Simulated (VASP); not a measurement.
## Li3SeF: single point with PBE

Crystal: Li3SeF.

```
Li Se F
1.0
     3.99619    0.00000    0.00000
     0.00000    3.99619    0.00000
     0.00000    0.00000    3.99619
Li Se F
3 1 1
Direct
  0.50000 0.00000 0.00000
  0.00000 0.50000 0.00000
  0.00000 0.00000 0.50000
  0.50000 0.50000 0.50000
  0.00000 0.00000 0.00000
```

- Program: VASP 6.6.1
- Task: single point
- Functional: PBE
- Potentials or basis: VASP PAW PBE potentials, release 64 (Li_sv, Se, F)
- Cutoff: 750 eV
- k mesh: 6 × 6 × 6
- Occupations: gaussian, width 0.01 eV
- Spin: no spin polarisation

```yaml
Pressure: -0.2 GPa
Band_gap_on_the_k_mesh: 3.75 eV (least direct gap 4.05 eV)
```

Levels at points of the mesh, in eV from the valence-band top:
```tsv
k point	band 8	band 9	band 10	band 11	band 12	band 13	band 14	band 15
(0.00, 0.00, 0.00)	-6.14	-0.66	-0.66	-0.66	3.75	5.59	5.59	9.95
(0.50, 0.00, 0.00)	-5.74	-2.87	-0.51	-0.51	4.90	5.12	6.62	6.62
(0.50, 0.50, 0.00)	-5.96	-2.18	-2.18	0.00	4.05	4.07	6.40	6.40
(0.50, 0.50, 0.50)	-5.81	-2.70	-2.70	-2.70	6.17	6.17	6.17	6.70
```

Run time: 31 s on 1 thread of Intel Xeon 8481C, on a shared host, peak memory 0.22 GiB.

A k mesh can miss the band edges.
